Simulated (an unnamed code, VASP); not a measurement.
Zr: VASP beside the unnamed code

```
Zr
1.0
     3.18682    0.00000    0.00000
    -1.59341    2.75987    0.00000
     0.00000    0.00000    5.10791
Zr
2
Direct
  0.33333 0.66667 0.25000
  0.66667 0.33333 0.75000
```

Alike in both runs: functional PBEsol; k mesh 18 × 18 × 10; occupations methfessel-paxton of order 1, width 0.1 eV; no spin polarisation.

The unnamed code relaxed the structure, and its values are those at the end. VASP's run is a single point on that final structure, the one shown.

|  | VASP | unnamed code |
| --- | --- | --- |
| version | VASP 6.6.1 | unnamed code |
| potentials or method | VASP PAW PBE potentials, release 64 (Zr_sv) | scalar-relativistic, plane waves, PAW |
| plane-wave cutoff (eV) | 500 | 420 |
| valence electrons in the cell | 24 | 24 |

```csv
,VASP,unnamed code,unnamed code less VASP
gap on the k mesh at the Fermi level (eV),none,none,-
pressure (GPa),0.1,0.0,-0.08
```

VASP's potentials were made for PBE, not for PBEsol. A gap of «none» marks a metal or a gap that the smearing closes.

Time and hardware:

|  | VASP | unnamed code |
| --- | --- | --- |
| wall time | not given | 27 s |
| run on | 1 core | 1 thread |
| processor | Intel Xeon 8259CL | Intel Xeon 6975P-C (Granite Rapids) |
| launch command | `mpirun -np 1 vasp_std > vasp.out` | `dft run input.yaml --threads 1 --pin off --max-ram 3072MiB --backend cpu --events-out ev --progress --plain --runs-dir out` |

Each time is that of a single run on a host shared with other jobs, which can slow it. The unnamed code's time covers its whole relaxation, of 6 steps. The unnamed code was a development build.
